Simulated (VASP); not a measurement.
## Ga: single point with PBE

Ga:

```xyz
2
Lattice="2.6395 0.0000 0.0011 0.0000 3.1564 0.0000 -1.2747 0.0000 4.1730" Properties=species:S:1:pos:R:3 pbc="T T T"
Ga    1.9365    0.7891    0.8151
Ga   -0.5717    2.3673    3.3589
```

This cell differs from its parent crystal: strained.

```json
{
  "Program": "VASP 6.6.1",
  "Task": "single point",
  "Functional": "PBE",
  "Potentials or basis": "VASP PAW PBE potentials, release 64 (Ga_d)",
  "Cutoff": "520 eV",
  "k mesh": "16 × 12 × 10",
  "Occupations": "gaussian, width 0.1 eV",
  "Spin": "no spin polarisation"
}
```

| Item | Value |
| --- | --- |
| Pressure | 10.7 GPa |
| Largest force | 1.694 eV/Å |
| Band gap on the k mesh | zero (bands 13 and 14 overlap by 7.71 eV) |

Forces on the atoms (eV/Å):
```
Ga   0.151  0.000  1.688
Ga  -0.151  0.000 -1.688
```

Stress tensor (GPa, compression positive):
```
15.00  0.00  0.28
 0.00 10.50  0.00
 0.28  0.00  6.47
```

Levels at points of the mesh, in eV from the Fermi level:
```csv
k point,band 11,band 12,band 13,band 14,band 15,band 16
"(0.00, 0.00, 0.00)",-12.14,-2.68,-2.62,2.15,5.98,9.62
"(0.50, 0.00, 0.00)",-6.03,-6.02,-1.61,0.42,7.13,7.57
"(0.00, 0.50, 0.00)",-8.18,-8.18,0.51,0.51,2.58,2.58
"(0.50, 0.50, 0.00)",-2.74,-2.74,-1.72,-1.72,2.41,2.41
"(0.00, 0.00, 0.50)",-11.01,-8.10,3.34,5.75,6.46,6.67
"(0.50, 0.00, 0.50)",-6.14,-5.76,-1.81,0.18,6.91,7.40
"(0.00, 0.50, 0.50)",-7.04,-7.04,-4.01,-4.01,10.89,10.89
"(0.50, 0.50, 0.50)",-2.71,-2.71,-1.65,-1.65,2.51,2.51
```

Wall time 2.9 min on 1 thread of Intel(R) Xeon(R) Platinum 8488C (Sapphire Rapids), on a shared host, peak memory 0.39 GiB.

Caveat: the cell differs from its parent crystal (strained); the stress differs along the axes, from 6 to 15 GPa; forces of over 1 eV/Å act on the atoms, so gaps and moduli don't describe the material at rest.
